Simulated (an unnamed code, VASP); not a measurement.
# La4HfO in VASP and in the unnamed code

File INCAR:

```
PREC = Accurate ; ENCUT = 600
EDIFF = 1E-7 ; ISMEAR = 0
SIGMA = 0.1 ; LREAL = False
LASPH = True ; NELM = 100
ALGO = Normal ; ISIF = 3
LWAVE = False ; LCHARG = False
GGA = PE ; IBRION = 2
NSW = 90 ; EDIFFG = -0.04
```

KPOINTS

```
regular mesh
0
Gamma
  4 4 4
```

The input POSCAR:

```
La4HfO
1.0
    0.0000000000      4.2932142900      4.2932142900
    4.2932142900      0.0000000000      4.2932142900
    4.2932142900      4.2932142900      0.0000000000
La Hf O
4 1 1
Direct
    0.8699390300      0.3766869900      0.3766869900
    0.3766869900      0.3766869900      0.3766869900
    0.3766869900      0.8699390300      0.3766869900
    0.3766869900      0.3766869900      0.8699390300
    0.7500000000      0.7500000000      0.7500000000
    0.0000000000      0.0000000000      0.0000000000
```

Input for the unnamed code:

```yaml
crystal:
  lattice:
    - [0.0, 4.29321429, 4.29321429]
    - [4.29321429, 0.0, 4.29321429]
    - [4.29321429, 4.29321429, 0.0]
  atoms:
    - { symbol: La, position: [0.86993903, 0.37668699, 0.37668699] }
    - { symbol: La, position: [0.37668699, 0.37668699, 0.37668699] }
    - { symbol: La, position: [0.37668699, 0.86993903, 0.37668699] }
    - { symbol: La, position: [0.37668699, 0.37668699, 0.86993903] }
    - { symbol: Hf, position: [0.75, 0.75, 0.75] }
    - { symbol: O, position: [0.0, 0.0, 0.0] }
basis:
  ecutwfc: 420
kpoints:
  mp_grid: { grid: [4, 4, 4] }
hamiltonian:
  xc: pbe
scf:
  occupations: { method: gaussian, width: 0.1 }
  lower_state_search: "off"
output:
  forces: true
  stress: true
  eigenvalues: true
relax:
  adjacent_minimum: "off"
  f_tol: 0.04
  max_steps: 70
  cell: { stress_tol: 0.4 }
```

Change from the starting cell: species swapped into the ZrAlCo4 type (F-43m, No. 216).

Alike in both runs: task relaxation of cell and atoms; functional PBE; k mesh 4 × 4 × 4; occupations gaussian, width 0.1 eV; no spin polarisation.

|  | VASP | unnamed code |
| --- | --- | --- |
| version | VASP 6.6.1 | unnamed code |
| potentials or method | VASP PAW PBE potentials, release 64 (La, Hf_pv, O) | scalar-relativistic, plane waves, PAW |
| plane-wave cutoff (eV) | 600 | 420 |
| valence electrons in the cell | 60 | 76 |

|  | VASP | unnamed code | unnamed code less VASP |
| --- | --- | --- | --- |
| gap on the k mesh at the Fermi level, each at its own relaxed structure (eV) | none | none | - |
| relaxed volume (Å³/atom) | 30.04 | 29.97 | -0.062 |
| relaxed length of the cell vector where the two differ most in proportion (Å) | 6.340 | 6.336 | -0.0044 |

A gap of «none» marks a metal or a gap that the smearing closes. VASP's potentials hold 60 valence electrons a cell and the unnamed code's 76, so a difference there can come from the potentials and not from the codes.

Spin-orbit coupling is off throughout.

Time and hardware:

|  | VASP | unnamed code |
| --- | --- | --- |
| wall time | not given | 14 s |
| run on | 1 core | 1 thread |
| processor | AMD EPYC 7R13 (Zen 3) | AMD EPYC 9R45 (Zen 5) |
| launch command | `mpirun -np 1 vasp_std > vasp.out` | `dft run input.yaml --threads 1 --pin off --max-ram 2560MiB --backend cpu --events-out ev --progress --plain --runs-dir out` |

Each time is that of a single run on a shared host, so it is rough. The unnamed code's time covers its whole relaxation, of 4 steps. The unnamed code was a development build. These times show the scale of the cost.
